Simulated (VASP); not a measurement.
# HoO3 (P4/mmm) in VASP: notebook, part 2 of 3

VASP 6.6.1.

## Step 3: Single point, PBE

This run uses another cell than the first one: it holds 8 atoms, not 4.

File INCAR:

```
  ALGO = Normal
  EDIFF = 1E-6
  ENCUT = 600
  GGA = PE
  GGA_COMPAT = False
  ISIF = 2
  ISMEAR = 0
  LASPH = True
  LCHARG = True
  LELF = True
  LMAXMIX = 6
  LREAL = False
  LVHAR = True
  LWAVE = False
  NBANDS = 37
  NELM = 200
  PREC = Accurate
  SIGMA = 0.2
```

File KPOINTS:

```
k-points
0
Gamma
  6 6 4
```

File POSCAR:

```
HoO3
1.0
    0.0000000000      3.3219149451      0.0000000000
    0.0000000000      0.0000000000      4.3579963102
    6.6438298901      0.0000000000      0.0000000000
Ho O
2 6
Direct
    0.0000000000      0.5000000000      0.5000000000
    0.0000000000      0.5000000000      0.0000000000
    0.5000000000      0.0000000000      0.2500000000
    0.5000000000      0.0000000000      0.7500000000
    0.0000000000      0.0000000000      0.0000000000
    0.0000000000      0.0000000000      0.5000000000
    0.5000000000      0.5000000000      0.2500000000
    0.5000000000      0.5000000000      0.7500000000
```

Potentials or basis: VASP PAW PBE potentials, release 64 (Ho_3, O), 4f in core.

Run with:

```bash
cat potpaw_PBE.64/Ho_3/POTCAR potpaw_PBE.64/O/POTCAR > POTCAR
mpirun -np 1 vasp_std > vasp.out
```

OUTCAR:

```text
EDIFF = 1E-6
   ENCUT = 600
   GGA = PE
   ISIF = 2
   ISMEAR = 0
   LASPH = True
   LREAL = False
   NELM = 200
   PREC = Accurate

 ion  position               nearest neighbor table
   1  0.000  0.500  0.500-   6 2.18   6 2.18   8 2.35   7 2.35   7 2.35   8 2.35   2 3.32   2 3.32

   2  0.000  0.500  0.000-   5 2.18   5 2.18   8 2.35   7 2.35   7 2.35   8 2.35   1 3.32   1 3.32

   3  0.500  0.000  0.250-
   4  0.500  0.000  0.750-
   5  0.000  0.000  0.000-   2 2.18   2 2.18
   6  0.000  0.000  0.500-   1 2.18   1 2.18
   7  0.500  0.500  0.250-   1 2.35   2 2.35   1 2.35   2 2.35
   8  0.500  0.500  0.750-   1 2.35   2 2.35   1 2.35   2 2.35

  LATTYP: Found a simple orthorhombic cell.
 ALAT       =     3.3219149451
 B/A-ratio  =     1.3118928035
 C/A-ratio  =     2.0000000000

  Lattice vectors:

 A1 = (   0.0000000000,   3.3219149451,   0.0000000000)
 A2 = (   0.0000000000,   0.0000000000,   4.3579963102)
 A3 = (   6.6438298901,   0.0000000000,   0.0000000000)

Analysis of symmetry for initial positions (statically):
=====================================================================
 Subroutine PRICEL returns following result:

  LATTYP: Found a simple tetragonal cell.
 ALAT       =     3.3219149451
 C/A-ratio  =     1.3118928035

  Lattice vectors:

 A1 = (   0.0000000000,  -3.3219149451,   0.0000000000)
 A2 = (   3.3219149450,   0.0000000000,   0.0000000000)
 A3 = (   0.0000000000,   0.0000000000,   4.3579963102)

   2 primitive cells build up your supercell.

 Routine SETGRP: Setting up the symmetry group for a
 simple orthorhombic supercell.

 Subroutine GETGRP returns: Found  8 space group operations
 (whereof  8 operations were pure point group operations)
 out of a pool of  8 trial point group operations.

The static configuration has the point symmetry D_2h.

Analysis of symmetry for dynamics (positions and initial velocities):
=====================================================================
 Subroutine PRICEL returns following result:

  LATTYP: Found a simple tetragonal cell.
 ALAT       =     3.3219149451
 C/A-ratio  =     1.3118928035

  Lattice vectors:

 A1 = (   0.0000000000,  -3.3219149451,   0.0000000000)
 A2 = (   3.3219149450,   0.0000000000,   0.0000000000)
 A3 = (   0.0000000000,   0.0000000000,   4.3579963102)

   2 primitive cells build up your supercell.

 Routine SETGRP: Setting up the symmetry group for a
 simple orthorhombic supercell.

 Subroutine GETGRP returns: Found  8 space group operations
 (whereof  8 operations were pure point group operations)
 out of a pool of  8 trial point group operations.

The dynamic configuration has the point symmetry D_2h.

 Subroutine INISYM returns: Found  8 space group operations
 (whereof  8 operations are pure point group operations),
 and found     2 'primitive' translations

[... 44 lines left out ...]

  Shift w.r.t. Gamma in fractional coordinates (k-lattice)
     0.000000000  0.000000000  0.000000000

 Subroutine IBZKPT returns following result:
 ===========================================

 Found     48 irreducible k-points:

 Following reciprocal coordinates:
            Coordinates               Weight
  0.000000  0.000000  0.000000      1.000000
  0.166667  0.000000  0.000000      2.000000
  0.333333  0.000000  0.000000      2.000000
  0.500000  0.000000  0.000000      1.000000
  0.000000  0.166667  0.000000      2.000000
  0.166667  0.166667  0.000000      4.000000
[... 16 lines left out ...]
  0.333333  0.166667  0.250000      8.000000
  0.500000  0.166667  0.250000      4.000000
 [... further k-points ...]
   k-points           NKPTS =     48   k-points in BZ     NKDIM =     48   number of bands    NBANDS=     37
   number of dos      NEDOS =    301   number of ions     NIONS =      8
   total plane-waves  NPLWV =  54432
   dimension x,y,z NGX =    28 NGY =   36 NGZ =   54
   dimension x,y,z NGXF=    56 NGYF=   72 NGZF=  108
   ions per type =               2   6
   NGX,Y,Z   is equivalent  to a cutoff of  14.01, 13.73, 13.51 a.u.
   NGXF,Y,Z  is equivalent  to a cutoff of  28.03, 27.47, 27.02 a.u.
 SYSTEM =  unknown system
   PREC   = accura    normal or accurate (medium, high low for compatibility)
   ISTART =      0    job   : 0-new  1-cont  2-samecut
   ICHARG =      2    charge: 1-file 2-atom 10-const
   ISPIN  =      1    spin polarized calculation?
   LNONCOLLINEAR =      F non collinear calculations
   LSORBIT =      F    spin-orbit coupling
   LASPH  =      T    aspherical Exc in radial PAW
   ENCUT  =  600.0 eV  44.10 Ry    6.64 a.u.   6.63  8.70 13.27*2*pi/ulx,y,z
   NELM   =    200;   NELMIN=  2; NELMDL= -5     # of ELM steps
   EDIFF  = 0.1E-05   stopping-criterion for ELM
   LREAL  =      F    real-space projection
   EDIFFG = 0.1E-04   stopping-criterion for IOM
   NSW    =      0    number of steps for IOM
   IBRION =     -1    ionic relax: 0-MD 1-quasi-New 2-CG
   NFREE  =      0    steps in history (QN), initial steepest desc. (CG)
   ISIF   =      2    stress and relaxation
   ISYM   =      2    0-nonsym 1-usesym 2-fastsym
   POTIM  = 0.5000    time-step for ionic-motion
   TEBEG  =    0.0;   TEEND  =   0.0 temperature during run
   PSTRESS=    0.0 pullay stress
   NELECT =      54.0000    total number of electrons
   NUPDOWN=      -1.0000    fix difference up-down
   EMIN   =  10.00;   EMAX   =-10.00  energy-range for DOS
   EFERMI =   0.00;   METHOD = LEGACY
   ISMEAR =     0;   SIGMA  =   0.20  broadening in eV -4-tet -1-fermi 0-gaus
   EFERMI_NEDOS =   21; number of points for ismear=-14 and -15
   IALGO  =     38    algorithm
   IMIX   =      4    mixing-type and parameters
     AMIX     =   0.40;   BMIX     =  1.00
     AMIX_MAG =   1.60;   BMIX_MAG =  1.00
  volume/ion in A,a.u.               =      12.02        81.13
  Fermi-wavevector in a.u.,A,eV,Ry     =   1.350542  2.552155 24.816536  1.823964
  Thomas-Fermi vector in A             =   2.478038
   LORBIT       =      0    0 simple, 1 ext, 2 COOP (PROOUT), +10 PAW based schemes
   GGA     = PE    functional components
   LHFCALC =     F    Hartree Fock is set to
   AEXX    =    0.0000 exact exchange contribution
   IVDW    =     0    specifies the selected vdW correction
   LEPSILON=     F    determine dielectric tensor
   LRPA    =     F    only Hartree local field effects (RPA)
 non-spin polarized calculation
 Gauss-broadening in eV      SIGMA  =   0.20
  energy-cutoff  :      600.00
  volume of cell :       96.18
 maximum number of plane-waves:      3238
 NGX is ok and might be reduce to    28

 number of electron      53.9999984 magnetization

 Free energy of the ion-electron system (eV)
  ---------------------------------------------------
  ext. energy  EPLUGINS =         0.00000000
  ---------------------------------------------------
  free energy    TOTEN  =       -48.98645315 eV

  energy without entropy =      -48.90550764  energy(sigma->0) =      -48.94598039

 E-fermi :   2.6108     XC(G=0): -11.0492

 val. band max:        2.5912698377   @ k =   0.3333   0.5000   0.2500
 cond. band min:       2.6355337997   @ k =   0.3333   0.5000   0.2500
 fundamental gap:      0.0442639620
 Fermi energy:         2.6107542426

 k-point     1 :       0.0000    0.0000    0.0000
  band No.  band energies     occupation
      1     -21.0810      2.00000
      2     -20.1538      2.00000
      3     -20.0812      2.00000
      4     -20.0299      2.00000
      5     -20.0295      2.00000
      6     -19.9208      2.00000
[... 949 lines left out ...]
     36       9.8571      0.00000
     37      10.4996      0.00000

 [... further k-points ...]

------------------------ aborting loop because EDIFF is reached ----------------------------------------

  FORCE on cell =-STRESS in cart. coord.  units (eV):
  Direction    XX          YY          ZZ          XY          YZ          ZX
  --------------------------------------------------------------------------------------
  -------------------------------------------------------------------------------------
  Total       -1.2305406     -1.1024490      4.0021695      0.0000000     -0.0000000      0.0000000
  in kB      -20.4980545    -18.3643362     66.6671953      0.0000000     -0.0000000      0.0000000
  external PRESSURE =       9.2682682 kB  Pullay stress =       0.0000000 kB

 VOLUME and BASIS-vectors are now :
 -----------------------------------------------------------------------------
  energy-cutoff  :      600.00
  volume of cell :       96.18
      direct lattice vectors                 reciprocal lattice vectors
     0.000000000  3.321914945  0.000000000     0.000000000  0.301031187  0.000000000
     0.000000000  0.000000000  4.357996310     0.000000000  0.000000000  0.229463251
     6.643829890  0.000000000  0.000000000     0.150515594  0.000000000  0.000000000

 POSITION                                       TOTAL-FORCE (eV/Angst)
 -----------------------------------------------------------------------------------
      3.32191      0.00000      2.17900         0.000000      0.000000      0.000000
      0.00000      0.00000      2.17900         0.000000      0.000000      0.000000
      1.66096      1.66096      0.00000        -0.000000     -0.000000      0.000000
      4.98287      1.66096      0.00000         0.000000     -0.000000      0.000000
      0.00000      0.00000      0.00000         0.000000      0.000000      0.000000
      3.32191      0.00000      0.00000         0.000000      0.000000      0.000000
      1.66096      1.66096      2.17900         0.000000      0.000000      0.000000
      4.98287      1.66096      2.17900         0.000000      0.000000     -0.000000
 -----------------------------------------------------------------------------------
    total drift:                                0.000000      0.000000     -0.000000

  FREE ENERGIE OF THE ION-ELECTRON SYSTEM (eV)
  ---------------------------------------------------
  free  energy   TOTEN  =       -48.9864531450 eV

  energy  without entropy=      -48.9055076394  energy(sigma->0) =      -48.94598039
```

Run time: 2.1 min. Hardware: 1 thread of Intel Xeon 6975P-C (Granite Rapids), shared host; peak memory 0.32 GiB.

Results:

| Property | Result |
| --- | --- |
| Free energy | -48.9865 eV |
| Pressure | 0.9 GPa |
| Band gap on the k mesh | zero (bands 27 and 28 overlap by 2.53 eV) |

Caveat: spin-orbit coupling is left out, which moves the levels of the heavy elements; the 4f electrons are frozen in the core, so they carry no moment and show no levels; the run has no spin polarisation.

(Continued in part 3 of 3.)
